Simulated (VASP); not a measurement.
# Ti (P6/mmm) in VASP: notebook, part 2 of 2

VASP 6.6.1. Earlier steps stand in the parts before.

## Step 3: Single point, LDA (16.32 Å³/atom)

This run uses another cell than the first one, of 16.32 Å³/atom.

File INCAR:

```
SYSTEM = Ti
ALGO = All
EDIFF = 1E-6
ENCUT = 550
GGA_COMPAT = .FALSE.
ISEARCH = 1
ISIF = 2
ISMEAR = 0
KPAR = 4
LASPH = .TRUE.
LCHARG = .FALSE.
LREAL = .FALSE.
LWAVE = .FALSE.
NBANDS = 25
NELM = 300
PREC = Accurate
SIGMA = 0.1
```

File KPOINTS:

```
k-points
0
G
  12 12 14
  0 0 0
```

File POSCAR:

```
Ti
1.0
    4.4970419783      0.0000000028      0.0000000000
   -2.2485209915      3.8945525937      0.0000000000
    0.0000000000      0.0000000000      2.7953170378
Ti
3
Direct
    0.0000000000      0.0000000000      0.0000000000
    0.3333333333      0.6666666667      0.5000000000
    0.6666666667      0.3333333333      0.5000000000
```

Potentials or basis: VASP PAW LDA potentials, release 64 (Ti_sv).

Started as:

```
cat potpaw_LDA.64/Ti_sv/POTCAR > POTCAR
mpirun -np 4 vasp_std > vasp.out
```

OUTCAR:

```text
SYSTEM = Ti
   EDIFF = 1E-6
   ENCUT = 550
   ISIF = 2
   ISMEAR = 0
   LASPH = .TRUE.
   LREAL = .FALSE.
   NELM = 300
   PREC = Accurate

 ion  position               nearest neighbor table
   1  0.000  0.000  0.000-
   2  0.333  0.667  0.500-   3 2.60   3 2.60   3 2.60
   3  0.667  0.333  0.500-   2 2.60   2 2.60   2 2.60

  LATTYP: Found a hexagonal cell.
 ALAT       =     4.4970419783
 C/A-ratio  =     0.6215901589

  Lattice vectors:

 A1 = (   4.4970419783,   0.0000000028,   0.0000000000)
 A2 = (  -2.2485209915,   3.8945525937,   0.0000000000)
 A3 = (   0.0000000000,   0.0000000000,   2.7953170378)

Analysis of symmetry for initial positions (statically):
=====================================================================
 Subroutine PRICEL returns:
 Original cell was already a primitive cell.

 Routine SETGRP: Setting up the symmetry group for a
 hexagonal supercell.

 Subroutine GETGRP returns: Found 24 space group operations
 (whereof 24 operations were pure point group operations)
 out of a pool of 24 trial point group operations.

The static configuration has the point symmetry D_6h.

Analysis of symmetry for dynamics (positions and initial velocities):
=====================================================================
 Subroutine PRICEL returns:
 Original cell was already a primitive cell.

 Routine SETGRP: Setting up the symmetry group for a
 hexagonal supercell.

 Subroutine GETGRP returns: Found 24 space group operations
 (whereof 24 operations were pure point group operations)
 out of a pool of 24 trial point group operations.

The dynamic configuration has the point symmetry D_6h.

 Subroutine INISYM returns: Found 24 space group operations
 (whereof 24 operations are pure point group operations),
 and found     1 'primitive' translations

----------------------------------------------------------------------------------------

                                     Primitive cell
[... 111 lines left out ...]
   IMIX   =      4    mixing-type and parameters
     AMIX     =   0.40;   BMIX     =  1.00
     AMIX_MAG =   1.60;   BMIX_MAG =  1.00
  volume/ion in A,a.u.               =      16.32       110.13
  Fermi-wavevector in a.u.,A,eV,Ry     =   1.477646  2.792346 29.707483  2.183438
  Thomas-Fermi vector in A             =   2.592025
   LORBIT       =      0    0 simple, 1 ext, 2 COOP (PROOUT), +10 PAW based schemes
   GGA     = CA    functional components
   LHFCALC =     F    Hartree Fock is set to
   AEXX    =    0.0000 exact exchange contribution
   IVDW    =     0    specifies the selected vdW correction
   LEPSILON=     F    determine dielectric tensor
   LRPA    =     F    only Hartree local field effects (RPA)
 non-spin polarized calculation
 Gauss-broadening in eV      SIGMA  =   0.10
  energy-cutoff  :      550.00
  volume of cell :       48.96
 maximum number of plane-waves:      1462
 NGX is ok and might be reduce to    36

 number of electron      36.0000010 magnetization

 Free energy of the ion-electron system (eV)
  ---------------------------------------------------
  ext. energy  EPLUGINS =         0.00000000
  ---------------------------------------------------
  free energy    TOTEN  =       -25.70860239 eV

  energy without entropy =      -25.69405439  energy(sigma->0) =      -25.70132839

 E-fermi :   8.6487     XC(G=0): -12.0857

 val. band max:        8.6389904796   @ k =   0.0000   0.0000   0.0000
 cond. band min:       8.6514863895   @ k =   0.2500   0.2500   0.3571
 fundamental gap:      0.0124959099
 Fermi energy:         8.6487053830

 k-point     1 :       0.0000    0.0000    0.0000
  band No.  band energies     occupation
      1     -47.4585      2.00000
      2     -47.1894      2.00000
      3     -46.9871      2.00000
      4     -24.1787      2.00000
      5     -24.1787      2.00000
      6     -24.0946      2.00000
[... 661 lines left out ...]
     24      10.8096      0.00000
     25      11.4349      0.00000

 [... further k-points ...]

------------------------ aborting loop because EDIFF is reached ----------------------------------------

  FORCE on cell =-STRESS in cart. coord.  units (eV):
  Direction    XX          YY          ZZ          XY          YZ          ZX
  --------------------------------------------------------------------------------------
  -------------------------------------------------------------------------------------
  Total       -1.1185103     -1.1185103     -1.1015043     -0.0000000      0.0000000     -0.0000000
  in kB      -36.6045441    -36.6045441    -36.0480030     -0.0000000      0.0000000     -0.0000000
  external PRESSURE =     -36.4190304 kB  Pullay stress =       0.0000000 kB

 VOLUME and BASIS-vectors are now :
 -----------------------------------------------------------------------------
  energy-cutoff  :      550.00
  volume of cell :       48.96
      direct lattice vectors                 reciprocal lattice vectors
     4.497041978  0.000000003  0.000000000     0.222368393  0.128384452  0.000000000
    -2.248520991  3.894552594  0.000000000    -0.000000000  0.256768904  0.000000000
     0.000000000  0.000000000  2.795317038     0.000000000  0.000000000  0.357741174

 POSITION                                       TOTAL-FORCE (eV/Angst)
 -----------------------------------------------------------------------------------
      0.00000      0.00000      0.00000        -0.000000      0.000000     -0.000000
     -0.00000      2.59637      1.39766         0.000000     -0.000000      0.000000
      2.24852      1.29818      1.39766        -0.000000      0.000000     -0.000000
 -----------------------------------------------------------------------------------
    total drift:                                0.000000      0.000000     -0.000000

  FREE ENERGIE OF THE ION-ELECTRON SYSTEM (eV)
  ---------------------------------------------------
  free  energy   TOTEN  =       -25.7086023907 eV

  energy  without entropy=      -25.6940570191  energy(sigma->0) =      -25.70132970
```

OSZICAR:

```text
N       E                     dE             d eps       ncg     rms           ort
DAV:   1     0.437640316237E+03    0.43764E+03   -0.20035E+04  3800   0.198E+03
DAV:   2     0.200355634193E+02   -0.41760E+03   -0.41070E+03  3800   0.529E+02
DAV:   3    -0.252826297822E+02   -0.45318E+02   -0.44200E+02  3800   0.148E+02
DAV:   4    -0.286134277879E+02   -0.33308E+01   -0.33126E+01  3800   0.375E+01
DAV:   5    -0.287590575576E+02   -0.14563E+00   -0.14556E+00  3800   0.654E+00
SDA:   6    -0.215477455689E+02    0.72113E+01   -0.14556E+00  3800   0.258E+02   0.000E+00
CGA:   7    -0.247877104188E+02   -0.32400E+01   -0.32323E+01  3800   0.272E+01   0.122E-01
CGA:   8    -0.255207914579E+02   -0.73308E+00   -0.73517E+00  3800   0.524E+00  -0.271E-01
CGA:   9    -0.256263630519E+02   -0.10557E+00   -0.10558E+00  3800   0.226E+00  -0.149E-02
CGA:  10    -0.256811598417E+02   -0.54797E-01   -0.55113E-01  3800   0.138E+00  -0.449E-02
CGA:  11    -0.256961658076E+02   -0.15006E-01   -0.14978E-01  3800   0.366E-01   0.145E-03
CGA:  12    -0.257042879035E+02   -0.81221E-02   -0.81266E-02  3800   0.984E-02  -0.949E-04
[... 14 lines left out ...]
CGA:  27    -0.257086014330E+02   -0.12624E-05   -0.12637E-05  3800   0.270E-05  -0.123E-08
CGA:  28    -0.257086023907E+02   -0.95763E-06   -0.95656E-06  3800   0.272E-05  -0.664E-10
   1 F= -.25708602E+02 E0= -.25701330E+02  d E =-.145454E-01
```

stdout:

```text
POSCAR found type information on POSCAR Ti
 POSCAR found :  1 types and       3 ions
 scaLAPACK will be used
 LDA part: xc-table for (Slater(with rela. corr.)+CA(PZ))
 , standard interpolation
 POSCAR, INCAR and KPOINTS ok, starting setup
 FFT: planning ... GRIDC
[... 43 lines left out ...]
 gam= 0.798 trial= 0.468  step=  0.3457 mean=  0.4683
 gam= 0.867 g(H,U,f)=  0.375E-05 0.214E-05 0.203E-06 ort(H,U,f) = 0.161E-05-0.145E-05-0.166E-06
 gam= 0.867 trial= 0.456  step=  0.4149 mean=  0.4561
 gam= 0.444 g(H,U,f)=  0.236E-05 0.315E-06 0.279E-07 ort(H,U,f) = 0.249E-06-0.239E-06-0.107E-07
 gam= 0.444 trial= 0.452  step=  0.7081 mean=  0.4519
 gam= 1.008 g(H,U,f)=  0.166E-05 0.965E-06 0.100E-06 ort(H,U,f) = 0.218E-06-0.205E-06-0.127E-07
 gam= 1.008 trial= 0.478  step=  0.3053 mean=  0.4776
 final diagonalization occupied
```

Run time: 56 s. Hardware: 4 MPI ranks of Intel Xeon Platinum 8259CL at 2.50GHz (Skylake/Cascade Lake), shared host; peak memory 0.42 GiB.

Results:

* Free energy: -25.7086 eV
* Pressure: -3.6 GPa
* Band gap on the k mesh: zero (bands 18 and 19 overlap by 0.35 eV)

Levels at points of the mesh, in eV from the Fermi level:
```tsv
k point	band 14	band 15	band 16	band 17	band 18	band 19	band 20	band 21	band 22	band 23
(0.00, 0.00, 0.00)	-2.09	-0.69	-0.69	-0.58	-0.58	-0.01	0.70	1.32	1.32	1.85
(0.50, 0.00, 0.00)	-3.50	-2.73	-0.47	-0.46	-0.39	0.03	0.56	1.00	1.40	1.96
(0.00, 0.00, 0.50)	-2.24	-2.18	-1.72	-1.72	-1.66	1.10	1.10	1.30	1.30	3.09
(0.50, 0.00, 0.50)	-2.17	-1.80	-1.26	-0.68	-0.64	0.32	0.82	1.10	1.10	2.33
```

Caveat: the cell stands under tension.

## Step 4: Single point, LDA (15.37 Å³/atom)

This run uses another cell than the first one, of 15.37 Å³/atom.

File INCAR:

```
PREC = Accurate ; ENCUT = 550
EDIFF = 1E-6 ; ISMEAR = 0
SIGMA = 0.1 ; LREAL = F
LASPH = T ; NELM = 300
ALGO = All ; ISIF = 2
LWAVE = F ; LCHARG = F
GGA = CA ; NBANDS = 25
GGA_COMPAT = F ; ISEARCH = 1
KPAR = 4
```

File KPOINTS:

```
Automatic mesh
0
Gamma
  12 12 14
```

File POSCAR:

```
Ti
1.0
    4.4039963851      0.0000000028      0.0000000000
   -2.2019981950      3.8139727463      0.0000000000
    0.0000000000      0.0000000000      2.7448938658
Ti
3
Direct
    0.0000000000      0.0000000000      0.0000000000
    0.3333333333      0.6666666667      0.5000000000
    0.6666666667      0.3333333333      0.5000000000
```

Started as:

```
cat potpaw_LDA.64/Ti_sv/POTCAR > POTCAR
mpirun -np 4 vasp_std > vasp.out
```

Wall time 74 s (4 MPI ranks of Intel Xeon Platinum 8259CL at 2.50GHz (Skylake/Cascade Lake), shared host); peak memory 0.41 GiB.

Results (log left out):

| Quantity | Value |
| --- | --- |
| Free energy | -25.7078 eV |
| Pressure | 4.0 GPa |
| Band gap on the k mesh | zero (bands 18 and 19 overlap by 0.42 eV) |

Levels at points of the mesh, in eV from the Fermi level:
| k point | band 16 | band 17 | band 18 | band 19 | band 20 | band 21 |
| --- | --- | --- | --- | --- | --- | --- |
| (0.00, 0.00, 0.00) | -0.70 | -0.58 | -0.58 | 0.01 | 0.75 | 1.39 |
| (0.50, 0.00, 0.00) | -0.54 | -0.52 | -0.43 | 0.01 | 0.61 | 1.01 |
| (0.00, 0.00, 0.50) | -1.88 | -1.88 | -1.64 | 1.16 | 1.16 | 1.39 |
| (0.50, 0.00, 0.50) | -1.40 | -0.75 | -0.65 | 0.30 | 0.86 | 1.19 |

Caveat: the cell stands under pressure.

## Step 5: The runs side by side

```csv
task,cell,gap on the mesh (eV),pressure (GPa)
relaxation of shape and atoms at fixed volume,"relaxed from a = 4.540, b = 4.540, c = 2.822 Å, angles 90.0, 90.0, 120.0°, 3 atoms",none,-6.7
single point,"a = 4.497, b = 4.497, c = 2.795 Å, angles 90.0, 90.0, 120.0°, 3 atoms",none,-3.6
single point,"a = 4.404, b = 4.404, c = 2.745 Å, angles 90.0, 90.0, 120.0°, 3 atoms",none,4.0
```

Alike in all rows: level LDA; potentials or basis VASP PAW LDA potentials, release 64 (Ti_sv); no spin polarisation; k mesh 12 × 12 × 14; cutoff (eV) 550; smearing gaussian 0.1 eV.

Caveats: the cell stands under tension (at least some runs); the cell stands under pressure (at least some runs).

Absolute energies hang on the potentials; compare differences alone.

The gap in the log of VASP goes by the Fermi energy; the results here count the filled bands.